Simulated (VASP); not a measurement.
# FeS2 (Pnnm) in VASP: a series of runs, part 2 of 2

VASP 6.6.1.

## 3. Relaxation of shape and atoms at fixed volume, PBE (13.16 Å³/atom)

This run uses another cell than the first one, of 13.16 Å³/atom.

Input file INCAR:

```
ALGO = Normal
EDIFF = 1E-7
EDIFFG = -0.01
ENCUT = 600
GGA = PE
GGA_COMPAT = False
IBRION = 2
ISIF = 4
ISMEAR = 0
LASPH = True
LCHARG = False
LREAL = False
LWAVE = False
NELM = 120
NELMIN = 4
NSW = 50
PREC = Accurate
SIGMA = 0.02
```

Input file KPOINTS:

```
k-points
0
Gamma
  6 6 8
```

Input file POSCAR:

```
FeS2
1.0
    4.3940806124      0.0000000000      0.0000000000
    0.0000000000      5.3551353735      0.0000000000
    0.0000000000      0.0000000000      3.3551065162
Fe S
2 4
Direct
    0.0000000000      0.0000000000      0.0000000000
    0.5000000000      0.5000000000      0.5000000000
    0.2062736458      0.3751842722      0.0000000000
    0.2937263542      0.8751842722      0.5000000000
    0.7937263542      0.6248157278      0.0000000000
    0.7062736458      0.1248157278      0.5000000000
```

Potentials or basis: VASP PAW PBE potentials, release 64 (Fe, S).

The run is started by

```bash
> cat potpaw_PBE.64/Fe/POTCAR potpaw_PBE.64/S/POTCAR > POTCAR
> mpirun -np 1 vasp_std > vasp.out
```

OUTCAR:

```text
EDIFF = 1E-7
   EDIFFG = -0.01
   ENCUT = 600
   GGA = PE
   IBRION = 2
   ISIF = 4
   ISMEAR = 0
   LASPH = True
   LREAL = False
   NELM = 120
   NELMIN = 4
   NSW = 50
   PREC = Accurate

 ion  position               nearest neighbor table
   1  0.000  0.000  0.000-   3 2.20   5 2.20   4 2.22   6 2.22   4 2.22   6 2.22
   2  0.500  0.500  0.500-   4 2.20   6 2.20   5 2.22   3 2.22   3 2.22   5 2.22
   3  0.206  0.375  0.000-   1 2.20   2 2.22   2 2.22   5 2.25
   4  0.294  0.875  0.500-   2 2.20   1 2.22   1 2.22   6 2.25
   5  0.794  0.625  0.000-   1 2.20   2 2.22   2 2.22   3 2.25
   6  0.706  0.125  0.500-   2 2.20   1 2.22   1 2.22   4 2.25

  LATTYP: Found a simple orthorhombic cell.
 ALAT       =     3.3551065162
 B/A-ratio  =     1.3096694818
 C/A-ratio  =     1.5961148618

  Lattice vectors:

 A1 = (   0.0000000000,   0.0000000000,   3.3551065162)
 A2 = (   4.3940806124,   0.0000000000,   0.0000000000)
[... 314 lines left out ...]
  free energy    TOTEN  =       -36.06823678 eV

  energy without entropy =      -36.06823678  energy(sigma->0) =      -36.06823678

 E-fermi :   8.2230     XC(G=0): -11.8729

 val. band max:        8.1235358704   @ k =   0.1667   0.0000   0.2500
 cond. band min:       9.0886344982   @ k =   0.0000   0.5000   0.5000
 fundamental gap:      0.9650986278
 Fermi energy:         8.2229649798

 k-point     1 :       0.0000    0.0000    0.0000
  band No.  band energies     occupation
      1      -8.8361      2.00000
      2      -6.3696      2.00000
      3      -4.4646      2.00000
      4      -3.6559      2.00000
      5       0.3302      2.00000
      6       1.9189      2.00000
[... 637 lines left out ...]
     23      10.4141      0.00000
     24      10.4141      0.00000

 [... further k-points ...]

------------------------ aborting loop because EDIFF is reached ----------------------------------------

  FORCE on cell =-STRESS in cart. coord.  units (eV):
  Direction    XX          YY          ZZ          XY          YZ          ZX
  --------------------------------------------------------------------------------------
  -------------------------------------------------------------------------------------
  Total        2.5053962      2.4248028      2.4518052      0.0000000      0.0000000      0.0000000
  in kB       50.8442923     49.2087382     49.7567223      0.0000000      0.0000000      0.0000000
  external PRESSURE =      49.9365843 kB  Pullay stress =       0.0000000 kB
[... 21 lines left out ...]
  FREE ENERGIE OF THE ION-ELECTRON SYSTEM (eV)
  ---------------------------------------------------
  free  energy   TOTEN  =       -36.0682367820 eV

  energy  without entropy=      -36.0682367820  energy(sigma->0) =      -36.06823678

 reached required accuracy - stopping structural energy minimisation
```

CONTCAR:

```text
FeS2
   1.00000000000000
     4.3864140720152127    0.0000000000000000    0.0000000000000000
    -0.0000000000000000    5.3608588519883087    0.0000000000000000
     0.0000000000000000    0.0000000000000000    3.3573822316838777
  Fe              S
     2     4
Direct
     1.0000000000000000    1.0000000000000000    0.0000000000000000
     0.5000000000000000    0.5000000000000000    0.5000000000000000
     0.2044752592682003    0.3757900745521964    0.0000000000000000
     0.2955247407317996    0.8757900745521963    0.5000000000000000
     0.7955247407317997    0.6242099254478037    1.0000000000000000
     0.7044752592682003    0.1242099254478037    0.5000000000000000

  0.00000000E+00  0.00000000E+00  0.00000000E+00
  0.00000000E+00  0.00000000E+00  0.00000000E+00
  0.00000000E+00  0.00000000E+00  0.00000000E+00
  0.00000000E+00  0.00000000E+00  0.00000000E+00
  0.00000000E+00  0.00000000E+00  0.00000000E+00
  0.00000000E+00  0.00000000E+00  0.00000000E+00
```

Run time: 4 min. Hardware: 1 thread of Intel Xeon 6975P-C (Granite Rapids), shared host; peak memory 0.32 GiB.

What came out:

| Property | Result |
| --- | --- |
| Free energy | -36.0682 eV |
| Energy gained by relaxing | 0.4 meV/atom |
| Ionic steps | 4 |
| Pressure after relaxing | 5.0 GPa |
| Largest force after relaxing | 0.004 eV/Å |
| Band gap on the k mesh | 0.97 eV (least direct gap 1.28 eV) |

Forces in eV/Å, atoms in the order of the input:
```
Fe   0.000  0.000  0.000
Fe   0.000  0.000  0.000
S   -0.003  0.002  0.000
S    0.003  0.002  0.000
S    0.003 -0.002  0.000
S   -0.003 -0.002  0.000
```

Stress tensor (GPa, compression positive):
```
5.08 0.00 0.00
0.00 4.92 0.00
0.00 0.00 4.98
```

Step by step:
```csv
step,energy change (eV),largest force (eV/Å),pressure (GPa),volume (Å³)
1,0.0000,0.1166,5.14,78.95
2,-0.0020,0.0399,5.03,78.95
3,-0.0021,0.0222,5.00,78.95
4,-0.0023,0.0042,4.99,78.95
```

Final structure:
```
Fe S
1.0
     4.38641    0.00000    0.00000
     0.00000    5.36086    0.00000
     0.00000    0.00000    3.35738
Fe S
2 4
Direct
  0.00000 0.00000 0.00000
  0.50000 0.50000 0.50000
  0.20448 0.37579 0.00000
  0.29552 0.87579 0.50000
  0.79552 0.62421 0.00000
  0.70448 0.12421 0.50000
```

Levels at points of the mesh, in eV from the valence-band top:
| k point | band 16 | band 17 | band 18 | band 19 | band 20 | band 21 | band 22 | band 23 | band 24 |
| --- | --- | --- | --- | --- | --- | --- | --- | --- | --- |
| (0.00, 0.00, 0.00) | -1.17 | -0.98 | -0.79 | -0.77 | -0.47 | 1.20 | 1.51 | 2.87 | 3.23 |
| (0.50, 0.00, 0.00) | -1.16 | -0.68 | -0.68 | -0.09 | -0.09 | 1.92 | 1.92 | 1.98 | 1.98 |
| (0.00, 0.50, 0.00) | -1.07 | -0.84 | -0.84 | -0.33 | -0.33 | 1.19 | 1.19 | 2.56 | 2.56 |
| (0.50, 0.50, 0.00) | -1.27 | -1.15 | -1.15 | -0.94 | -0.94 | 1.50 | 1.50 | 2.09 | 2.09 |
| (0.00, 0.00, 0.50) | -1.42 | -0.93 | -0.93 | -0.43 | -0.43 | 1.61 | 1.61 | 1.80 | 1.80 |
| (0.50, 0.00, 0.50) | -1.07 | -0.78 | -0.78 | -0.35 | -0.35 | 1.60 | 1.60 | 2.04 | 2.04 |
| (0.00, 0.50, 0.50) | -1.90 | -1.49 | -1.49 | -0.40 | -0.40 | 0.97 | 0.97 | 2.32 | 2.32 |
| (0.50, 0.50, 0.50) | -1.44 | -0.62 | -0.62 | -0.38 | -0.38 | 1.70 | 1.70 | 2.21 | 2.21 |

## 4. Single point, PBE

This run uses another cell than the first one, of 13.57 Å³/atom.

Input file INCAR:

```
SYSTEM = FeS2
PREC = Accurate
ENCUT = 600
EDIFF = 1E-6
ISMEAR = 0
SIGMA = 0.02
LREAL = .False.
LASPH = .True.
NELM = 120
ALGO = Normal
ISIF = 2
LWAVE = .False.
LCHARG = .True.
GGA = PE
LELF = .True.
LVHAR = .True.
NBANDS = 29
GGA_COMPAT = .False.
```

Input file KPOINTS:

```
Automatic mesh
0
Gamma
  6 6 8
  0 0 0
```

Edit POSCAR of step 3 so:

```diff
@@ -2,5 +2,5 @@
 1.0
-    4.3940806124      0.0000000000      0.0000000000
-    0.0000000000      5.3551353735      0.0000000000
-    0.0000000000      0.0000000000      3.3551065162
+    4.4389212667      0.0000000000      0.0000000000
+    0.0000000000      5.4097833864      0.0000000000
+    0.0000000000      0.0000000000      3.3893446617
 Fe S
```

The run is started by

```bash
> cat potpaw_PBE.64/Fe/POTCAR potpaw_PBE.64/S/POTCAR > POTCAR
> mpirun -np 1 vasp_std > vasp.out
```

It took 5.9 min on 1 thread of Oxide Virtual Turin-like, shared host; peak memory 0.3 GiB.

Results (log left out):

| Item | Value |
| --- | --- |
| Free energy | -36.1054 eV |
| Pressure | 0.1 GPa |
| Largest force | 0.065 eV/Å |
| Band gap on the k mesh | 0.88 eV (least direct gap 1.20 eV) |

Forces in eV/Å, atoms in the order of the input:
```
Fe   0.000  0.000  0.000
Fe   0.000  0.000  0.000
S   -0.056  0.032  0.000
S    0.056  0.032  0.000
S    0.056 -0.032  0.000
S   -0.056 -0.032  0.000
```

Stress tensor (GPa, compression positive):
```
-0.01  0.00  0.00
 0.00  0.12  0.00
 0.00  0.00  0.27
```

Levels at points of the mesh, in eV from the valence-band top:
```tsv
k point	band 16	band 17	band 18	band 19	band 20	band 21	band 22	band 23	band 24	band 25
(0.00, 0.00, 0.00)	-1.10	-0.91	-0.75	-0.73	-0.42	1.12	1.41	2.68	3.11	3.39
(0.50, 0.00, 0.00)	-1.11	-0.64	-0.64	-0.10	-0.10	1.85	1.85	1.90	1.90	2.77
(0.00, 0.50, 0.00)	-1.02	-0.79	-0.79	-0.31	-0.31	1.11	1.11	2.47	2.47	2.95
(0.50, 0.50, 0.00)	-1.28	-1.09	-1.09	-0.89	-0.89	1.40	1.40	2.06	2.06	3.12
(0.00, 0.00, 0.50)	-1.40	-0.85	-0.85	-0.41	-0.41	1.51	1.51	1.73	1.73	2.17
(0.50, 0.00, 0.50)	-1.01	-0.73	-0.73	-0.34	-0.34	1.51	1.51	1.85	1.85	3.61
(0.00, 0.50, 0.50)	-1.84	-1.39	-1.39	-0.37	-0.37	0.88	0.88	2.30	2.30	2.99
(0.50, 0.50, 0.50)	-1.39	-0.56	-0.56	-0.36	-0.36	1.58	1.58	2.10	2.10	2.53
```

A k mesh can miss the band edges. Expect the measured gap to be larger: semilocal functionals such as PBE lack the derivative discontinuity.

## 5. Single point, PBE (13.97 Å³/atom)

This run uses another cell than the first one, of 13.97 Å³/atom.

Input file INCAR:

```
PREC     = Accurate       # precision mode
ENCUT    = 600            # plane-wave cutoff, eV
EDIFF    = 1E-6           # SCF threshold, eV
ISMEAR   = 0              # smearing method
SIGMA    = 0.02           # smearing width, eV
LREAL    = False          # projectors in reciprocal space
LASPH    = True           # aspherical terms in the spheres
NELM     = 120            # most SCF steps
ALGO     = Normal         # electronic algorithm
ISIF     = 2              # what is computed and relaxed
LWAVE    = False          # write WAVECAR
LCHARG   = False          # write CHGCAR
GGA      = PE             # functional
NBANDS   = 29             # bands
GGA_COMPAT= False
```

Input file KPOINTS:

```
Automatic mesh
0
Gamma
  6 6 8
```

Input file POSCAR:

```
FeS2
1.0
    4.4873121356      0.0000000000      0.0000000000
    0.0000000000      5.4600234114      0.0000000000
    0.0000000000      0.0000000000      3.4216020080
Fe S
2 4
Direct
    0.0000000000      0.0000000000      0.0000000000
    0.5000000000      0.5000000000      0.5000000000
    0.2070328413      0.3751307683      0.0000000000
    0.2929671587      0.8751307683      0.5000000000
    0.7929671587      0.6248692317      0.0000000000
    0.7070328413      0.1248692317      0.5000000000
```

The run is started by

```bash
> cat potpaw_PBE.64/Fe/POTCAR potpaw_PBE.64/S/POTCAR > POTCAR
> mpirun -np 1 vasp_std > vasp.out
```

Run time: 5.8 min. Hardware: 1 thread of Oxide Virtual Turin-like, shared host; peak memory 0.3 GiB.

It converged, with:

| Item | Value |
| --- | --- |
| Free energy | -36.0746 eV |
| Pressure | -4.0 GPa |
| Largest force | 0.055 eV/Å |
| Band gap on the k mesh | 0.80 eV (least direct gap 1.10 eV) |

Forces on the atoms (eV/Å):
```
Fe   0.000  0.000  0.000
Fe   0.000  0.000  0.000
S   -0.047  0.028  0.000
S    0.047  0.028  0.000
S    0.047 -0.028  0.000
S   -0.047 -0.028  0.000
```

Stress tensor (GPa, compression positive):
```
-4.14  0.00  0.00
 0.00 -4.02  0.00
 0.00  0.00 -3.89
```

Levels at points of the mesh, in eV from the valence-band top:
| k point | band 17 | band 18 | band 19 | band 20 | band 21 | band 22 | band 23 | band 24 |
| --- | --- | --- | --- | --- | --- | --- | --- | --- |
| (0.00, 0.00, 0.00) | -0.86 | -0.71 | -0.68 | -0.39 | 1.07 | 1.33 | 2.53 | 2.99 |
| (0.50, 0.00, 0.00) | -0.60 | -0.60 | -0.11 | -0.11 | 1.76 | 1.76 | 1.85 | 1.85 |
| (0.00, 0.50, 0.00) | -0.74 | -0.74 | -0.29 | -0.29 | 1.05 | 1.05 | 2.37 | 2.37 |
| (0.50, 0.50, 0.00) | -1.02 | -1.02 | -0.83 | -0.83 | 1.31 | 1.31 | 2.01 | 2.01 |
| (0.00, 0.00, 0.50) | -0.79 | -0.79 | -0.38 | -0.38 | 1.41 | 1.41 | 1.65 | 1.65 |
| (0.50, 0.00, 0.50) | -0.68 | -0.68 | -0.31 | -0.31 | 1.43 | 1.43 | 1.71 | 1.71 |
| (0.00, 0.50, 0.50) | -1.30 | -1.30 | -0.35 | -0.35 | 0.80 | 0.80 | 2.25 | 2.25 |
| (0.50, 0.50, 0.50) | -0.51 | -0.51 | -0.33 | -0.33 | 1.48 | 1.48 | 2.00 | 2.00 |

Caveat: the cell stands under tension. Spin polarisation is off, so any magnetic state and its effect on volume and gap are missing.

## 6. Single point, PBE (14.38 Å³/atom)

This run uses another cell than the first one, of 14.38 Å³/atom.

Input file INCAR:

```
PREC = Accurate ; ENCUT = 600
EDIFF = 1E-6 ; ISMEAR = 0
SIGMA = 0.02 ; LREAL = F
LASPH = T ; NELM = 120
ALGO = Normal ; ISIF = 2
LWAVE = F ; LCHARG = F
GGA = PE ; NBANDS = 29
GGA_COMPAT = F
```

Input file KPOINTS:

```
regular mesh
0
Gamma
  6 6 8
```

Input file POSCAR:

```
FeS2
1.0
    4.5350480294      0.0000000000      0.0000000000
    0.0000000000      5.5097662058      0.0000000000
    0.0000000000      0.0000000000      3.4527398371
Fe S
2 4
Direct
    0.0000000000      0.0000000000      0.0000000000
    0.5000000000      0.5000000000      0.5000000000
    0.2080245672      0.3750092903      0.0000000000
    0.2919754328      0.8750092903      0.5000000000
    0.7919754328      0.6249907097      0.0000000000
    0.7080245672      0.1249907097      0.5000000000
```

Potentials or basis: VASP PAW PBE potentials, release 64 (Fe, S).

The run is started by

```bash
> cat potpaw_PBE.64/Fe/POTCAR potpaw_PBE.64/S/POTCAR > POTCAR
> mpirun -np 1 vasp_std > vasp.out
```

Wall time 5.3 min (1 thread of Oxide Virtual Turin-like, shared host); peak memory 0.31 GiB.

Results (log left out):

| Quantity | Value |
| --- | --- |
| Free energy | -35.9855 eV |
| Pressure | -7.5 GPa |
| Largest force | 0.052 eV/Å |
| Band gap on the k mesh | 0.72 eV (least direct gap 1.02 eV) |

Forces in eV/Å, atoms in the order of the input:
```
Fe   0.000  0.000  0.000
Fe   0.000  0.000  0.000
S   -0.045  0.025  0.000
S    0.045  0.025  0.000
S    0.045 -0.025  0.000
S   -0.045 -0.025  0.000
```

Stress tensor (GPa, compression positive):
```
-7.59  0.00  0.00
 0.00 -7.48  0.00
 0.00  0.00 -7.34
```

Levels at points of the mesh, in eV from the valence-band top:
| k point | band 18 | band 19 | band 20 | band 21 | band 22 | band 23 |
| --- | --- | --- | --- | --- | --- | --- |
| (0.00, 0.00, 0.00) | -0.67 | -0.64 | -0.36 | 1.02 | 1.24 | 2.39 |
| (0.50, 0.00, 0.00) | -0.56 | -0.11 | -0.11 | 1.66 | 1.66 | 1.82 |
| (0.00, 0.50, 0.00) | -0.69 | -0.27 | -0.27 | 0.98 | 0.98 | 2.28 |
| (0.50, 0.50, 0.00) | -0.96 | -0.78 | -0.78 | 1.22 | 1.22 | 1.97 |
| (0.00, 0.00, 0.50) | -0.74 | -0.36 | -0.36 | 1.33 | 1.33 | 1.58 |
| (0.50, 0.00, 0.50) | -0.64 | -0.29 | -0.29 | 1.36 | 1.36 | 1.58 |
| (0.00, 0.50, 0.50) | -1.22 | -0.33 | -0.33 | 0.72 | 0.72 | 2.21 |
| (0.50, 0.50, 0.50) | -0.47 | -0.31 | -0.31 | 1.38 | 1.38 | 1.92 |

Caveat: the cell stands under tension. A k mesh can miss the band edges.

## 7. Overview

| task | cell | gap on the mesh (eV) | pressure (GPa) | largest force (eV/Å) |
| --- | --- | --- | --- | --- |
| relaxation of shape and atoms at fixed volume | relaxed from a = 4.344, b = 5.302, c = 3.322 Å, 6 atoms, atomic positions A | 1.06 | 10.8 | - |
| relaxation of shape and atoms at fixed volume | relaxed from a = 4.394, b = 5.355, c = 3.355 Å, 6 atoms, atomic positions B | 0.97 | 5.0 | - |
| single point | a = 4.439, b = 5.410, c = 3.389 Å, 6 atoms, atomic positions B | 0.88 | 0.1 | 0.06 |
| single point | a = 4.487, b = 5.460, c = 3.422 Å, 6 atoms, atomic positions C | 0.80 | -4.0 | 0.05 |
| single point | a = 4.535, b = 5.510, c = 3.453 Å, 6 atoms, atomic positions D | 0.72 | -7.5 | 0.05 |

Alike in all rows: level PBE; potentials or basis VASP PAW PBE potentials, release 64 (Fe, S); no spin polarisation; k mesh 6 × 6 × 8; cutoff (eV) 600; smearing gaussian 0.02 eV.

Caveats: the cell stands under tension (at least some runs).

Total energies depend on the potentials used, so only differences within one code and one set of settings carry meaning.
